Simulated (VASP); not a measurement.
# WS2 in VASP: notebook, part 2 of 2

VASP 6.6.1. Earlier steps stand in the parts before.

### Step 4. Relaxation of cell and atoms, PBE+D3(BJ), target pressure 12 GPa, at which the enthalpy is minimised

INCAR

```
PREC     = Accurate       # precision mode
ENCUT    = 600            # plane-wave cutoff, eV
EDIFF    = 1E-6           # SCF threshold, eV
ISMEAR   = 0              # smearing method
SIGMA    = 0.02           # smearing width, eV
LREAL    = False          # projectors in reciprocal space
LASPH    = True           # aspherical terms in the spheres
NELM     = 60             # most SCF steps
ALGO     = Normal         # electronic algorithm
ISIF     = 3              # what is computed and relaxed
LWAVE    = False          # write WAVECAR
LCHARG   = False          # write CHGCAR
GGA      = PE             # functional
IVDW     = 12             # dispersion correction
IBRION   = 2              # ionic algorithm
NSW      = 70             # ionic steps
EDIFFG   = -0.008         # ionic threshold
PSTRESS  = 120.0
```

KPOINTS

```
Automatic mesh
0
Gamma
  12 12 6
```

POSCAR

```
WS2
1.0
    3.0368376416      0.0000000000      0.0000000000
   -1.5184188208      2.6299785448      0.0000000000
    0.0000000000      0.0000000000      6.2065908043
W S
1 2
Direct
    0.3333333333      0.6666666667      0.0000000000
    0.6666666667      0.3333333333      0.7522689663
    0.6666666667      0.3333333333      0.2477310337
```

Launch:

```console
$ cat potpaw_PBE.64/W_sv/POTCAR potpaw_PBE.64/S/POTCAR > POTCAR
$ mpirun -np 1 vasp_std > vasp.out
```

Run time: 3.8 min. Hardware: 1 thread of AMD EPYC 9R45 (Zen 5), shared host; peak memory 0.22 GiB.

It converged, with:

```
Free energy                                                : -24.5816 eV
Relaxed volume                                             : 16.64 Å³/atom
Relaxed cell                                               : a = 3.062 Å, b = 3.062 Å, c = 6.149 Å, α = 90.00°, β = 90.00°, γ = 120.00°
Space group after relaxing (to 0.1 Å)                      : P-6m2 (No. 187)
Energy change on relaxing (the run minimises the enthalpy) : -42.3 meV/atom
Ionic steps                                                : 12
Pressure after relaxing                                    : 12.0 GPa
Band gap on the k mesh                                     : 0.75 eV (least direct gap 2.01 eV)
Dispersion energy per atom                                 : -0.456 eV
```

Step by step:
```csv
step,energy change (eV),largest force (eV/Å),pressure (GPa),volume (Å³)
1,0.0000,1.5736,20.98,49.57
2,-0.0335,2.3279,-10.48,56.52
3,-0.2079,0.2644,10.26,51.31
4,-0.2005,0.3303,10.79,51.20
5,-0.1980,0.3528,11.00,51.17
6,-0.1705,0.2431,11.61,50.62
7,-0.1049,0.0198,12.92,49.63
8,-0.1164,0.0574,12.70,49.78
9,-0.1482,0.2232,10.08,50.24
10,-0.1265,0.0228,11.95,49.91
11,-0.1271,0.0124,12.04,49.92
12,-0.1270,0.0017,12.01,49.92
```

Final structure:
```xyz
3
Lattice="3.0616 0.0000 0.0000 -1.5308 2.6514 0.0000 0.0000 0.0000 6.1492" Properties=species:S:1:pos:R:3 pbc="T T T"
W     0.0000    1.7676    0.0000
S     1.5308    0.8838    4.5646
S     1.5308    0.8838    1.5846
```

Levels at points of the mesh, in eV from the valence-band top:
```csv
k point,band 11,band 12,band 13,band 14,band 15,band 16
"(0.00, 0.00, 0.00)",-2.01,-1.83,-1.60,2.47,2.47,2.65
"(0.50, 0.00, 0.00)",-2.19,-2.14,-1.81,2.38,2.77,4.13
"(0.00, 0.00, 0.50)",-2.08,-2.08,0.00,2.43,2.43,2.79
"(0.50, 0.00, 0.50)",-4.13,-1.57,-1.15,2.82,2.88,3.30
```

Caveat: the cell is relaxed towards a set pressure, so the run minimises the enthalpy, not the energy; spin-orbit coupling is left out, which moves the levels of the heavy elements.

### Step 5. Relaxation of cell and atoms, PBE+D3(BJ), target pressure 90 GPa, at which the enthalpy is minimised

INCAR

```
SYSTEM = WS2
  PREC = Accurate
  ENCUT = 600
  EDIFF = 1E-7
  ISMEAR = 0
  SIGMA = 0.1
  LREAL = .False.
  LASPH = .True.
  NELM = 100
  ALGO = Normal
  ISIF = 3
  LWAVE = .False.
  LCHARG = .False.
  GGA = PE
  IVDW = 12
  IBRION = 2
  NSW = 70
  EDIFFG = -0.008
  PSTRESS = 900.0
```

KPOINTS

```
Automatic mesh
0
Gamma
  18 18 8
  0 0 0
```

POSCAR

```
WS2
1.0
    2.8070157958      0.0000000000      0.0000000000
   -1.4035078979      2.4309469880      0.0000000000
    0.0000000000      0.0000000000      5.6274072913
W S
1 2
Direct
    0.3333333333      0.6666666667      0.0000000000
    0.6666666667      0.3333333333      0.7233285265
    0.6666666667      0.3333333333      0.2766714735
```

Launch:

```console
$ cat potpaw_PBE.64/W_sv/POTCAR potpaw_PBE.64/S/POTCAR > POTCAR
$ mpirun -np 1 vasp_std > vasp.out
```

Run time: 5.4 min. Hardware: 1 thread of AMD EPYC 9R45 (Zen 5), shared host; peak memory 0.28 GiB.

It converged, with:

* Free energy: -21.1656 eV
* Relaxed volume: 12.35 Å³/atom
* Relaxed cell: a = 2.768 Å, b = 2.768 Å, c = 5.585 Å, α = 90.00°, β = 90.00°, γ = 120.00°
* Space group after relaxing (to 0.1 Å): P-6m2 (No. 187)
* Energy change on relaxing (the run minimises the enthalpy): +210.5 meV/atom
* Ionic steps: 9
* Pressure after relaxing: 90.0 GPa
* Largest force after relaxing: 0.004 eV/Å
* Band gap on the k mesh: zero (bands 13 and 14 overlap by 0.47 eV)
* Dispersion energy per atom: -0.626 eV

Forces in eV/Å, atoms in the order of the input:
```
W    0.000  0.000  0.000
S    0.000  0.000 -0.004
S    0.000  0.000  0.004
```

The path:
```csv
step,energy change (eV),largest force (eV/Å),pressure (GPa),volume (Å³)
1,0.0000,1.7130,84.35,38.40
2,1.3006,0.1308,100.41,35.94
3,0.7547,0.4193,94.45,36.84
4,0.1210,1.4258,71.97,38.14
5,0.6076,0.0148,89.68,37.09
6,0.6105,0.0224,89.75,37.09
7,0.6233,0.0134,89.96,37.06
8,0.6229,0.0136,89.95,37.06
9,0.6316,0.0038,90.04,37.05
```

Final structure:
```
W S
1.0
     2.76764    0.00000    0.00000
    -1.38382    2.39684    0.00000
     0.00000    0.00000    5.58506
W S
1 2
Direct
  0.33333 0.66667 0.00000
  0.66667 0.33333 0.71250
  0.66667 0.33333 0.28750
```

Levels at points of the mesh, in eV from the Fermi level:
```tsv
k point	band 11	band 12	band 13	band 14	band 15	band 16
(0.00, 0.00, 0.00)	-1.31	-1.31	-1.12	2.73	2.73	3.78
(0.50, 0.00, 0.00)	-3.54	-1.76	-1.74	0.98	4.46	4.59
(0.00, 0.00, 0.50)	-1.55	-1.55	0.14	2.95	2.95	3.92
(0.50, 0.00, 0.50)	-4.47	-0.78	-0.04	1.94	3.78	4.14
```

Caveat: the cell is relaxed towards a set pressure, so the run minimises the enthalpy, not the energy; spin-orbit coupling is left out, which moves the levels of the heavy elements.

### Step 6. The runs side by side

| task | cell | k mesh | cutoff (eV) | smearing | gap on the mesh (eV) | pressure (GPa) | largest force (eV/Å) |
| --- | --- | --- | --- | --- | --- | --- | --- |
| single point | a = 12.639, b = 12.639, c = 16.939 Å, angles 90.0, 90.0, 120.0°, 48 atoms, atomic positions A | 2 × 2 × 2 | 520 | gaussian 0.01 eV | 2.27 | - | 0.01 |
| relaxation of cell and atoms | relaxed to 25 GPa from a = 2.981, b = 2.981, c = 5.987 Å, angles 90.0, 90.0, 120.0°, 3 atoms, atomic positions B | 12 × 12 × 6 | 600 | gaussian 0.02 eV | 0.44 | 25.0 | 0.01 |
| relaxation of cell and atoms | relaxed to 12 GPa from a = 3.037, b = 3.037, c = 6.207 Å, angles 90.0, 90.0, 120.0°, 3 atoms, atomic positions C | 12 × 12 × 6 | 600 | gaussian 0.02 eV | 0.75 | 12.0 | - |
| relaxation of cell and atoms | relaxed to 90 GPa from a = 2.807, b = 2.807, c = 5.627 Å, angles 90.0, 90.0, 120.0°, 3 atoms, atomic positions D | 18 × 18 × 8 | 600 | gaussian 0.1 eV | none | 90.0 | - |

Alike in all rows: level PBE+D3(BJ); potentials or basis VASP PAW PBE potentials, release 64 (W_sv, S); no spin polarisation.

Caveats: spin-orbit coupling is left out, which moves the levels of the heavy elements; the cell is relaxed towards a set pressure, so the run minimises the enthalpy, not the energy (at least some runs); there is no dipole correction, which matters where the two faces differ (at least some runs).

Total energies depend on the potentials used, so only differences within one code and one set of settings carry meaning.
